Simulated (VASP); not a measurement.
# TaTeSe in VASP: notebook, part 2 of 2

VASP 6.6.1. The steps go on from the part before.

## (3) Single point, PBE+D3(BJ)

This run uses another cell than the first one.

INCAR reads:

```
SYSTEM = TaTeSe
PREC     = Accurate       ! precision mode
ENCUT    = 400            ! plane-wave cutoff, eV
EDIFF    = 1E-6           ! SCF threshold, eV
ISMEAR   = 0              ! smearing method
SIGMA    = 0.1            ! smearing width, eV
LREAL    = .False.        ! projectors in reciprocal space
LASPH    = .True.         ! aspherical terms in the spheres
NELM     = 120            ! most SCF steps
ALGO     = Normal         ! electronic algorithm
ISIF     = 2              ! what is computed and relaxed
LWAVE    = .False.        ! write WAVECAR
LCHARG   = .False.        ! write CHGCAR
LDIPOL   = .True.       
IDIPOL   = 3            
DIPOL    = 0.5 0.5 0.500
GGA      = PE             ! functional
IVDW     = 12             ! dispersion correction
NBANDS   = 18             ! bands
GGA_COMPAT= .False.      
NELMDL   = -8
```

KPOINTS reads:

```
regular mesh
0
Gamma
  15 15 1
  0 0 0
```

POSCAR reads:

```
TaTeSe
1.0
    3.5960000000      0.0000000000      0.0000000000
   -1.7980000000      3.1142273520      0.0000000000
    0.0000000000      0.0000000000     32.0000000000
Ta Se Te
1 1 1
Direct
    0.0000000000      0.0000000000      0.5030812071
    0.3333333333      0.6666666667      0.5521685840
    0.6666666667      0.3333333333      0.4446685840
```

Potentials or basis: VASP PAW PBE potentials, release 64 (Ta_pv, Se, Te).

Run with:

```bash
$ cat potpaw_PBE.64/Ta_pv/POTCAR potpaw_PBE.64/Se/POTCAR potpaw_PBE.64/Te/POTCAR > POTCAR
$ mpirun -np 1 vasp_std > vasp.out
```

Wall time 3.7 min (1 thread of Intel Xeon 8481C, shared host); peak memory 0.41 GiB.

It converged, with:

* Free energy: -21.0606 eV
* Largest force: 0.180 eV/Å
* Band gap on the k mesh: zero (an odd number of electrons rules out a gap without spin polarisation)
* Dispersion energy per atom: -0.334 eV

Forces in eV/Å, atoms in the order of the input:
```
Ta   0.000  0.000  0.100
Se   0.000  0.000  0.080
Te   0.000  0.000 -0.180
```

Levels at points of the mesh, in eV from the Fermi level:
| k point | band 9 | band 10 | band 11 | band 12 | band 13 | band 14 |
| --- | --- | --- | --- | --- | --- | --- |
| (0.00, 0.00, 0.00) | -2.47 | 0.10 | 0.10 | 0.14 | 0.48 | 0.48 |

Caveat: spin-orbit coupling is left out, which moves the levels of the heavy elements; an odd number of electrons without spin polarisation forces a metal; a magnetic or distorted state may lie lower.

## (4) Single point, PBE+D3(BJ)

This run uses another cell than the first one.

INCAR reads:

```
SYSTEM = TaTeSe
  ALGO = Normal
  DIPOL = 0.5 0.5 0.500
  EDIFF = 1E-6
  ENCUT = 400
  GGA = PE
  GGA_COMPAT = .FALSE.
  IDIPOL = 3
  ISIF = 2
  ISMEAR = 0
  IVDW = 12
  LASPH = .TRUE.
  LCHARG = .TRUE.
  LDIPOL = .TRUE.
  LELF = .TRUE.
  LREAL = .FALSE.
  LVACPOTAV = .TRUE.
  LVHAR = .TRUE.
  LWAVE = .FALSE.
  NBANDS = 18
  NELM = 120
  NELMDL = -8
  PREC = Accurate
  SIGMA = 0.1
```

KPOINTS reads:

```
k-points
0
G
  15 15 1
  0 0 0
```

POSCAR reads:

```
TaTeSe
1.0
    3.4070000000      0.0000000000      0.0000000000
   -1.7035000000      2.9505485507      0.0000000000
    0.0000000000      0.0000000000     32.0000000000
Ta Se Te
1 1 1
Direct
    0.0000000000      0.0000000000      0.5032452122
    0.3333333333      0.6666666667      0.5540592090
    0.6666666667      0.3333333333      0.4427779590
```

Potentials or basis: VASP PAW PBE potentials, release 64 (Ta_pv, Se, Te).

Run with:

```bash
$ cat potpaw_PBE.64/Ta_pv/POTCAR potpaw_PBE.64/Se/POTCAR potpaw_PBE.64/Te/POTCAR > POTCAR
$ mpirun -np 1 vasp_std > vasp.out
```

OUTCAR:

```text
SYSTEM = TaTeSe
   EDIFF = 1E-6
   ENCUT = 400
   GGA = PE
   ISIF = 2
   ISMEAR = 0
   IVDW = 12
   LASPH = .TRUE.
   LREAL = .FALSE.
   NELM = 120
   NELMDL = -8
   PREC = Accurate
 IVDW          = 12

 ion  position               nearest neighbor table
   1  0.000  0.000  0.503-   2 2.55   2 2.55   2 2.55   3 2.76   3 2.76   3 2.76
   2  0.333  0.667  0.554-   1 2.55   1 2.55   1 2.55
   3  0.667  0.333  0.443-   1 2.76   1 2.76   1 2.76

  LATTYP: Found a hexagonal cell.
 ALAT       =     3.4070000000
 C/A-ratio  =     9.3924273554

[... 704 lines left out ...]
  FORCE on cell =-STRESS in cart. coord.  units (eV):
  Direction    XX          YY          ZZ          XY          YZ          ZX
  --------------------------------------------------------------------------------------
  -------------------------------------------------------------------------------------
  Total       3.19748     3.19748     2.09084     0.00000     0.00000     0.00000
  in kB      15.92554    15.92554    10.41374     0.00000     0.00000     0.00000
  external pressure =       14.09 kB  Pullay stress =        0.00 kB

 VOLUME and BASIS-vectors are now :
 -----------------------------------------------------------------------------
  energy-cutoff  :      400.00
  volume of cell :      321.68
      direct lattice vectors                 reciprocal lattice vectors
     3.407000000  0.000000000  0.000000000     0.293513355  0.169460014  0.000000000
    -1.703500000  2.950548551  0.000000000     0.000000000  0.338920029  0.000000000
     0.000000000  0.000000000 32.000000000     0.000000000  0.000000000  0.031250000

 POSITION                                       TOTAL-FORCE (eV/Angst)
 -----------------------------------------------------------------------------------
      0.00000      0.00000     16.10385         0.000000     -0.000000     -0.288530
     -0.00000      1.96703     17.72989        -0.000000      0.000000      0.750380
      1.70350      0.98352     14.16889         0.000000     -0.000000     -0.461850
 -----------------------------------------------------------------------------------
    total drift:                                0.000000      0.000000     -0.000210

  FREE ENERGIE OF THE ION-ELECTRON SYSTEM (eV)
  ---------------------------------------------------
  free  energy   TOTEN  =       -20.9589127189 eV

  energy  without entropy=      -20.9447439269  energy(sigma->0) =      -20.95182832

 vacuum level on the upper side and lower side of the slab         2.626         2.026
```

OSZICAR:

```text
N       E                     dE             d eps       ncg     rms          rms(c)
DAV:   1     0.114420688377E+03    0.11442E+03   -0.85882E+03  1236   0.724E+02
DAV:   2    -0.883887456004E+01   -0.12326E+03   -0.12030E+03  1350   0.163E+02
DAV:   3    -0.204487088748E+02   -0.11610E+02   -0.11504E+02  1386   0.495E+01
DAV:   4    -0.206697849286E+02   -0.22108E+00   -0.22066E+00  1574   0.770E+00
[... 17 lines left out ...]
DAV:  22    -0.198546994549E+02   -0.19120E-04   -0.61845E-07  1056   0.390E-03    0.121E-03
DAV:  23    -0.198547082425E+02   -0.87877E-05   -0.19347E-07   974   0.131E-03    0.400E-04
DAV:  24    -0.198547102655E+02   -0.20229E-05   -0.38930E-08   928   0.542E-04    0.403E-04
DAV:  25    -0.198547124369E+02   -0.21714E-05   -0.62219E-08   892   0.620E-04    0.976E-05
DAV:  26    -0.198547130356E+02   -0.59868E-06   -0.97040E-09   902   0.253E-04
   1 F= -.20958913E+02 E0= -.20951828E+02  d E =-.141688E-01
```

Run time: 2.7 min. Hardware: 1 thread of Intel Xeon 8481C, shared host; peak memory 0.44 GiB.

What came out:

```
Free energy                : -20.9589 eV
Largest force              : 0.750 eV/Å
Band gap on the k mesh     : zero (an odd number of electrons rules out a gap without spin polarisation)
Dispersion energy per atom : -0.368 eV
```

Forces in eV/Å, atoms in the order of the input:
```
Ta   0.000  0.000 -0.289
Se   0.000  0.000  0.750
Te   0.000  0.000 -0.462
```

Caveat: spin-orbit coupling is left out, which moves the levels of the heavy elements; an odd number of electrons without spin polarisation forces a metal; a magnetic or distorted state may lie lower.

## (5) Overview

```tsv
cell	gap on the mesh (eV)	largest force (eV/Å)
a = 3.455, b = 3.455, c = 32.000 Å, angles 90.0, 90.0, 120.0°, 3 atoms, atomic positions A	none	0.24
a = 3.596, b = 3.596, c = 32.000 Å, angles 90.0, 90.0, 120.0°, 3 atoms, atomic positions B	none	0.18
a = 3.407, b = 3.407, c = 32.000 Å, angles 90.0, 90.0, 120.0°, 3 atoms, atomic positions C	none	0.75
```

Alike in all rows: task single point; level PBE+D3(BJ); potentials or basis VASP PAW PBE potentials, release 64 (Ta_pv, Se, Te); no spin polarisation; k mesh 15 × 15 × 1; cutoff (eV) 400; smearing gaussian 0.1 eV.

Caveats: spin-orbit coupling is left out, which moves the levels of the heavy elements; an odd number of electrons without spin polarisation forces a metal; a magnetic or distorted state may lie lower.

Absolute energies hang on the potentials; compare differences alone.
